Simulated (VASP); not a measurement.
# Hg (I4/mmm) in VASP: a series of runs, part 2 of 2

VASP 6.6.1. The steps go on from the part before.

## Step 3: Electric field gradients, r2SCAN

This run uses another cell than the first one, of 30.88 Å³/atom.

The input, POSCAR:

```
Hg
1.0
   -2.0696950000      2.0696950000      1.8022580000
    2.0696950000     -2.0696950000      1.8022580000
    2.0696950000      2.0696950000     -1.8022580000
Hg
1
Direct
    0.0000000000      0.0000000000      0.0000000000
```

The input, INCAR.step1:

```
PREC = Accurate
ENCUT = 520
ISMEAR = -1
SIGMA = 0.08
LREAL = False
LASPH = True
NELM = 100
NBANDS = 12
GGA = PE
ALGO = Normal
EDIFF = 1E-4
LWAVE = True
LCHARG = False
```

The input, INCAR.step2:

```
PREC = Accurate
ENCUT = 520
EDIFF = 1E-8
ISMEAR = -1
SIGMA = 0.08
LREAL = False
LASPH = True
NELM = 100
ALGO = Normal
ISIF = 2
LWAVE = False
LCHARG = False
METAGGA = R2SCAN
LMIXTAU = True
LEFG = True
NBANDS = 12
ISTART = 1
```

The input, KPOINTS:

```
regular mesh
0
Gamma
  13 13 13
```

Potentials or basis: VASP PAW PBE potentials, release 64 (Hg).

Launch:

```console
$ cat potpaw_PBE.64/Hg/POTCAR > POTCAR
$ cp INCAR.step1 INCAR
$ mpirun -np 1 vasp_std > vasp.out
$ cp INCAR.step2 INCAR
$ mpirun -np 1 vasp_std > vasp.out
```

OUTCAR:

```text
PREC = Accurate
   ENCUT = 520
   EDIFF = 1E-8
   ISMEAR = -1
   LREAL = False
   LASPH = True
   NELM = 100
   ISIF = 2
   METAGGA = R2SCAN
   ISTART = 1

 ion  position               nearest neighbor table
   1  0.000  0.000  0.000-

  LATTYP: Found a body centered tetragonal cell.
 ALAT       =     4.1393900000
 C/A-ratio  =     0.8707843426

  Lattice vectors:

 A1 = (  -2.0696950000,   2.0696950000,   1.8022580000)
 A2 = (   2.0696950000,  -2.0696950000,   1.8022580000)
 A3 = (   2.0696950000,   2.0696950000,  -1.8022580000)

Analysis of symmetry for initial positions (statically):
=====================================================================
 Subroutine PRICEL returns:
 Original cell was already a primitive cell.

 Routine SETGRP: Setting up the symmetry group for a
 body centered tetragonal supercell.

 Subroutine GETGRP returns: Found 16 space group operations
 (whereof 16 operations were pure point group operations)
 out of a pool of 16 trial point group operations.

The static configuration has the point symmetry D_4h.

Analysis of symmetry for dynamics (positions and initial velocities):
=====================================================================
 Subroutine PRICEL returns:
 Original cell was already a primitive cell.

 Routine SETGRP: Setting up the symmetry group for a
 body centered tetragonal supercell.

 Subroutine GETGRP returns: Found 16 space group operations
 (whereof 16 operations were pure point group operations)
 out of a pool of 16 trial point group operations.

The dynamic configuration has the point symmetry D_4h.

 Subroutine INISYM returns: Found 16 space group operations
 (whereof 16 operations are pure point group operations),
 and found     1 'primitive' translations

----------------------------------------------------------------------------------------

                                     Primitive cell

  volume of cell :      30.8809

  direct lattice vectors                    reciprocal lattice vectors
    -2.069695000  2.069695000  1.802258000     0.000000000  0.241581489  0.277429758
     2.069695000 -2.069695000  1.802258000     0.241581489  0.000000000  0.277429758
     2.069695000  2.069695000 -1.802258000     0.241581489  0.241581489  0.000000000

  length of vectors
     3.437354897  3.437354897  3.437354897     0.367870747  0.367870747  0.341647818

  position of ions in fractional coordinates (direct lattice)
     0.000000000  0.000000000  0.000000000

  ion indices of the primitive-cell ions
   primitive index   ion index
                 1           1

----------------------------------------------------------------------------------------

 KPOINTS: regular mesh

Automatic generation of k-mesh.
 Grid dimensions read from file:
 generate k-points for:   13   13   13

 Generating k-lattice:

  Cartesian coordinates                     Fractional coordinates (reciprocal lattice)
     0.000000000  0.018583191  0.021340751     0.076923077 -0.000000000  0.000000000
[... 73 lines left out ...]
   EFERMI =   0.00;   METHOD = LEGACY
   ISMEAR =    -1;   SIGMA  =   0.08  broadening in eV -4-tet -1-fermi 0-gaus
   EFERMI_NEDOS =   21; number of points for ismear=-14 and -15
   IALGO  =     38    algorithm
   IMIX   =      4    mixing-type and parameters
     AMIX     =   0.40;   BMIX     =  1.00
     AMIX_MAG =   1.60;   BMIX_MAG =  1.00
  volume/ion in A,a.u.               =      30.88       208.39
  Fermi-wavevector in a.u.,A,eV,Ry     =   1.194645  2.257551 19.417902  1.427176
  Thomas-Fermi vector in A             =   2.330630
   LORBIT       =      0    0 simple, 1 ext, 2 COOP (PROOUT), +10 PAW based schemes
   METAGGA = R2SCAN    functional components
   LHFCALC =     F    Hartree Fock is set to
   AEXX    =    0.0000 exact exchange contribution
   IVDW    =     0    specifies the selected vdW correction
   LEPSILON=     F    determine dielectric tensor
   LRPA    =     F    only Hartree local field effects (RPA)
 non-spin polarized calculation
  energy-cutoff  :      520.00
  volume of cell :       30.88
 maximum number of plane-waves:       855
 NGX is ok and might be reduce to    28

 number of electron      12.0000002 magnetization

 Free energy of the ion-electron system (eV)
  ---------------------------------------------------
  ext. energy  EPLUGINS =         0.00000000
  ---------------------------------------------------
  free energy    TOTEN  =       -49.34428577 eV

  energy without entropy =      -49.34180776  energy(sigma->0) =      -49.34304677

 E-fermi :   0.8048     XC(G=0):  -9.9030

 val. band max:        0.7934758818   @ k =  -0.4615   0.4615   0.0769
 cond. band min:       0.9047984369   @ k =   0.4615   0.0769   0.0000
 fundamental gap:      0.1113225551
 Fermi energy:         0.8047518027

 k-point     1 :       0.0000    0.0000    0.0000
  band No.  band energies     occupation
      1      -6.4993      2.00000
      2      -6.0833      2.00000
      3      -5.8312      2.00000
      4      -5.8312      2.00000
      5      -5.6081      2.00000
      6      -5.3272      2.00000
      7      12.9662      0.00000
      8      12.9662      0.00000
      9      15.2728      0.00000
     10      16.1808      0.00000
     11      16.1808      0.00000
     12      16.9843      0.00000
[... 331 lines left out ...]
 k-point    24 :       0.4615    0.1538    0.0000
  band No.  band energies     occupation
      1      -6.2458      2.00000
      2      -6.1256      2.00000
      3      -5.5061      2.00000
      4      -5.3423      2.00000
      5      -5.1798      2.00000
      6      -1.1620      2.00000
      7       1.9392      0.00000
      8       6.3596      0.00000
      9       9.5454      0.00000
     10      13.9076      0.00000
     11      16.8525      0.00000
     12      18.0237      0.00000

 [... further k-points ...]

------------------------ aborting loop because EDIFF is reached ----------------------------------------

  FORCE on cell =-STRESS in cart. coord.  units (eV):
  Direction    XX          YY          ZZ          XY          YZ          ZX
  --------------------------------------------------------------------------------------
  -------------------------------------------------------------------------------------
  Total       -0.2829276     -0.2829276     -0.2208962      0.0000000     -0.0000000      0.0000000
  in kB      -14.6789909    -14.6789909    -11.4606476      0.0000000     -0.0000000      0.0000000
  external PRESSURE =     -13.6062098 kB  Pullay stress =       0.0000000 kB

 VOLUME and BASIS-vectors are now :
 -----------------------------------------------------------------------------
  energy-cutoff  :      520.00
  volume of cell :       30.88
      direct lattice vectors                 reciprocal lattice vectors
    -2.069695000  2.069695000  1.802258000     0.000000000  0.241581489  0.277429758
     2.069695000 -2.069695000  1.802258000     0.241581489  0.000000000  0.277429758
     2.069695000  2.069695000 -1.802258000     0.241581489  0.241581489  0.000000000

 POSITION                                       TOTAL-FORCE (eV/Angst)
 -----------------------------------------------------------------------------------
      0.00000      0.00000      0.00000        -0.000000      0.000000      0.000000
 -----------------------------------------------------------------------------------
    total drift:                               -0.000000     -0.000000     -0.000000

  FREE ENERGIE OF THE ION-ELECTRON SYSTEM (eV)
  ---------------------------------------------------
  free  energy   TOTEN  =       -49.3442857739 eV

  energy  without entropy=      -49.3418077591  energy(sigma->0) =      -49.34304677

 Electric field gradients (V/A^2)
---------------------------------------------------------------------
 ion       V_xx      V_yy      V_zz      V_xy      V_xz      V_yz
---------------------------------------------------------------------
   1       0.928     0.928    -1.857    -0.000    -0.000    -0.000
---------------------------------------------------------------------

 Electric field gradients after diagonalization (V/A^2)
 (convention: |V_zz| > |V_xx| > |V_yy|)
----------------------------------------------------------------------
 ion       V_xx      V_yy      V_zz     asymmetry (V_yy - V_xx)/ V_zz
----------------------------------------------------------------------
   1       0.928     0.928    -1.857       0.000
----------------------------------------------------------------------

           NMR quadrupolar parameters

 Cq : quadrupolar parameter    Cq=e*Q*V_zz/h
 eta: asymmetry parameters     (V_yy - V_xx)/ V_zz
 Q  : nuclear electric quadrupole moment in mb (millibarn)
----------------------------------------------------------------------
 ion       Cq(MHz)       eta       Q (mb)
----------------------------------------------------------------------
   1      -0.004       0.000       1.000
----------------------------------------------------------------------
```

OSZICAR.step1:

```text
N       E                     dE             d eps       ncg     rms          rms(c)
DAV:   1     0.706330897299E+02    0.70633E+02   -0.62881E+03  4992   0.920E+02
DAV:   2     0.113060131667E+01   -0.69502E+02   -0.64941E+02  5184   0.216E+02
DAV:   3    -0.188892793585E+00   -0.13195E+01   -0.13188E+01  5508   0.333E+01
DAV:   4    -0.190271234752E+00   -0.13784E-02   -0.13784E-02  5164   0.115E+00
DAV:   5    -0.190273500814E+00   -0.22661E-05   -0.22660E-05  4224   0.451E-02    0.150E+00
DAV:   6    -0.179908260262E+00    0.10365E-01   -0.27623E-02  5520   0.180E+00    0.123E+00
DAV:   7    -0.179562210181E+00    0.34605E-03   -0.36553E-03  5308   0.549E-01    0.610E-01
DAV:   8    -0.179750960921E+00   -0.18875E-03   -0.46791E-04  4920   0.246E-01    0.217E-02
DAV:   9    -0.179774243808E+00   -0.23283E-04   -0.17548E-05  2520   0.349E-02
   1 F= -.17977424E+00 E0= -.17815376E+00  d E =-.324096E-02
```

It took 3.8 min on 1 thread of Intel Xeon Platinum 8488C (Sapphire Rapids), shared host; peak memory 0.21 GiB.

What came out:

```
Free energy                             : -49.3443 eV
Pressure                                : -1.4 GPa
Band gap on the k mesh                  : zero (bands 6 and 7 overlap by 1.29 eV)
Largest electric field gradient by atom : Hg -1.9 V/Å²
```

Electric field gradients, principal values (V/Å²):
| atom | least | middle | greatest (by size) |
| --- | --- | --- | --- |
| 1 Hg | 0.928 | 0.928 | -1.857 |

Caveat: without QUAD_EFG the Cq values of the log hold for a quadrupole moment of 1 mb, not for the nuclei; the PAW data sets were made with another functional, which shifts forces and pressure a little; spin-orbit coupling is left out, which moves the levels of the heavy elements.

## Step 4: Electric field gradients, r2SCAN (31.65 Å³/atom)

This run uses another cell than the first one, of 31.65 Å³/atom.

The input, POSCAR:

```
Hg
1.0
   -2.0868006931      2.0868006931      1.8171533697
    2.0868006931     -2.0868006931      1.8171533697
    2.0868006931      2.0868006931     -1.8171533697
Hg
1
Direct
    0.0000000000      0.0000000000      0.0000000000
```

The input, INCAR.step1:

```
SYSTEM = Hg
ALGO = Normal ; EDIFF = 1E-4
ENCUT = 520 ; GGA = PE
ISMEAR = -1 ; LASPH = .True.
LCHARG = .False. ; LREAL = .False.
LWAVE = .True. ; NBANDS = 12
NELM = 80 ; PREC = Accurate
SIGMA = 0.08
```

The input, INCAR.step2:

```
SYSTEM = Hg
ALGO = Normal ; EDIFF = 1E-8
ENCUT = 520 ; ISIF = 2
ISMEAR = -1 ; ISTART = 1
LASPH = .True. ; LCHARG = .False.
LEFG = .True. ; LMIXTAU = .True.
LREAL = .False. ; LWAVE = .False.
METAGGA = R2SCAN ; NBANDS = 12
NELM = 80 ; PREC = Accurate
SIGMA = 0.08
```

The input, KPOINTS:

```
k-points
0
Gamma
  13 13 13
  0 0 0
```

Potentials or basis: VASP PAW PBE potentials, release 64 (Hg).

Launch:

```console
$ cat potpaw_PBE.64/Hg/POTCAR > POTCAR
$ cp INCAR.step1 INCAR
$ mpirun -np 1 vasp_std > vasp.out
$ cp INCAR.step2 INCAR
$ mpirun -np 1 vasp_std > vasp.out
```

OUTCAR:

```text
SYSTEM = Hg
   EDIFF = 1E-8
   ENCUT = 520
   ISIF = 2
   ISMEAR = -1
   ISTART = 1
   LASPH = .True.
   LREAL = .False.
   METAGGA = R2SCAN
   NELM = 80
   PREC = Accurate

 ion  position               nearest neighbor table
   1  0.000  0.000  0.000-

  LATTYP: Found a body centered tetragonal cell.
 ALAT       =     4.1736013862
 C/A-ratio  =     0.8707843426

  Lattice vectors:

 A1 = (  -2.0868006931,   2.0868006931,   1.8171533697)
 A2 = (   2.0868006931,  -2.0868006931,   1.8171533697)
 A3 = (   2.0868006931,   2.0868006931,  -1.8171533697)

Analysis of symmetry for initial positions (statically):
=====================================================================
 Subroutine PRICEL returns:
 Original cell was already a primitive cell.

 Routine SETGRP: Setting up the symmetry group for a
 body centered tetragonal supercell.

[... 541 lines left out ...]
  external PRESSURE =     -15.2058873 kB  Pullay stress =       0.0000000 kB

 VOLUME and BASIS-vectors are now :
 -----------------------------------------------------------------------------
  energy-cutoff  :      520.00
  volume of cell :       31.65
      direct lattice vectors                 reciprocal lattice vectors
    -2.086800693  2.086800693  1.817153370     0.000000000  0.239601224  0.275155641
     2.086800693 -2.086800693  1.817153370     0.239601224  0.000000000  0.275155641
     2.086800693  2.086800693 -1.817153370     0.239601224  0.239601224  0.000000000

 POSITION                                       TOTAL-FORCE (eV/Angst)
 -----------------------------------------------------------------------------------
      0.00000      0.00000      0.00000         0.000000     -0.000000      0.000000
 -----------------------------------------------------------------------------------
    total drift:                               -0.000000     -0.000000     -0.000000

  FREE ENERGIE OF THE ION-ELECTRON SYSTEM (eV)
  ---------------------------------------------------
  free  energy   TOTEN  =       -49.3377056916 eV

  energy  without entropy=      -49.3354733815  energy(sigma->0) =      -49.33658954

 Electric field gradients (V/A^2)
---------------------------------------------------------------------
 ion       V_xx      V_yy      V_zz      V_xy      V_xz      V_yz
---------------------------------------------------------------------
   1       0.755     0.755    -1.510     0.000     0.000     0.000
---------------------------------------------------------------------

 Electric field gradients after diagonalization (V/A^2)
 (convention: |V_zz| > |V_xx| > |V_yy|)
----------------------------------------------------------------------
 ion       V_xx      V_yy      V_zz     asymmetry (V_yy - V_xx)/ V_zz
----------------------------------------------------------------------
   1       0.755     0.755    -1.510       0.000
----------------------------------------------------------------------

           NMR quadrupolar parameters

 Cq : quadrupolar parameter    Cq=e*Q*V_zz/h
 eta: asymmetry parameters     (V_yy - V_xx)/ V_zz
 Q  : nuclear electric quadrupole moment in mb (millibarn)
----------------------------------------------------------------------
 ion       Cq(MHz)       eta       Q (mb)
----------------------------------------------------------------------
   1      -0.004       0.000       1.000
----------------------------------------------------------------------
```

OSZICAR.step1:

```text
N       E                     dE             d eps       ncg     rms          rms(c)
DAV:   1     0.719346472710E+02    0.71935E+02   -0.61828E+03  4880   0.909E+02
DAV:   2     0.118727483580E+01   -0.70747E+02   -0.65931E+02  5128   0.216E+02
DAV:   3    -0.186591173932E+00   -0.13739E+01   -0.13730E+01  5532   0.337E+01
DAV:   4    -0.188047035906E+00   -0.14559E-02   -0.14558E-02  5136   0.118E+00
DAV:   5    -0.188049508846E+00   -0.24729E-05   -0.24729E-05  4212   0.470E-02    0.138E+00
DAV:   6    -0.178806818350E+00    0.92427E-02   -0.24689E-02  5484   0.169E+00    0.114E+00
DAV:   7    -0.178520926785E+00    0.28589E-03   -0.32742E-03  5268   0.514E-01    0.570E-01
DAV:   8    -0.178706889111E+00   -0.18596E-03   -0.42904E-04  4948   0.233E-01    0.203E-02
DAV:   9    -0.178729513026E+00   -0.22624E-04   -0.17503E-05  2592   0.343E-02
   1 F= -.17872951E+00 E0= -.17733174E+00  d E =-.279554E-02
```

Run time: 3.7 min. Hardware: 1 thread of Intel Xeon Platinum 8488C (Sapphire Rapids), shared host; peak memory 0.22 GiB.

Results:

```yaml
Free_energy: -49.3377 eV
Pressure: -1.5 GPa
Band_gap_on_the_k_mesh: zero (bands 6 and 7 overlap by 1.08 eV)
Largest_electric_field_gradient_by_atom: Hg -1.5 V/Å²
```

Electric field gradients, principal values (V/Å²):
```
atom  least  middle  greatest (by size)
1 Hg  0.755   0.755              -1.510
```

Caveat: without QUAD_EFG the Cq values of the log hold for a quadrupole moment of 1 mb, not for the nuclei; the PAW data sets were made with another functional, which shifts forces and pressure a little; spin-orbit coupling is left out, which moves the levels of the heavy elements.

## Step 5: Summary

| cell | gap on the mesh (eV) | pressure (GPa) |
| --- | --- | --- |
| a = 3.408 Å, angles 106.0, 106.0, 116.8°, 1 atom | none | -1.2 |
| a = 3.437 Å, angles 106.0, 106.0, 116.8°, 1 atom | none | -1.4 |
| a = 3.466 Å, angles 106.0, 106.0, 116.8°, 1 atom | none | -1.5 |

Alike in all rows: task electric field gradients; level r2SCAN; potentials or basis VASP PAW PBE potentials, release 64 (Hg); no spin polarisation; k mesh 13 × 13 × 13; cutoff (eV) 520; smearing fermi-dirac 0.08 eV.

Caveats: the PAW data sets were made with another functional, which shifts forces and pressure a little; spin-orbit coupling is left out, which moves the levels of the heavy elements.

Absolute energies hang on the potentials; compare differences alone.

The gap in the log of VASP goes by the Fermi energy; the results here count the filled bands.